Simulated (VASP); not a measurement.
Crystal: BP.

```
B P
1.0
    -0.01765    2.27335    2.27335
     2.27335   -0.01765    2.27335
     2.27335    2.27335   -0.01765
B P
1 1
Cartesian
  -0.0013 -0.0013 -0.0013
  1.1335 1.1335 1.1335
```

This cell differs from its parent crystal: epitaxial 111 strain +1.0%.

Base run:

```yaml
Program: VASP 6.6.1
Functional: PBE
Potentials_or_basis: VASP PAW PBE potentials, release 64 (B, P)
Cutoff: 520 eV
k_mesh: 10 × 10 × 10
Occupations: fermi-dirac, width 0.02 eV
Spin: no spin polarisation
```

Its results: band gap on the k mesh 1.20 eV (least direct gap 3.26 eV); pressure -1.9 GPa.

The run is repeated on the same cell with these changes: functional from PBE to r2SCAN; occupations from fermi-dirac, width 0.02 eV to gaussian, width 0.01 eV. What comes out?

Band gap on the k mesh 1.41 eV (least direct gap 3.49 eV); pressure -3.5 GPa.

Caveats: the cell stands under tension (at least some runs); the PAW data sets were made with another functional, which shifts forces and pressure a little (at least some runs).

A k mesh can miss the band edges.

Wall-clock times with 2 atoms in the input: PBE single point, 19 s; r2SCAN single point, 97 s. They ran on one MPI rank of Intel Xeon 8259CL. Launch command: `mpirun -np 1 vasp_std > vasp.out`. The times give a sense of scale, and aren't a controlled comparison. The hosts were shared with other jobs, which can slow a run.
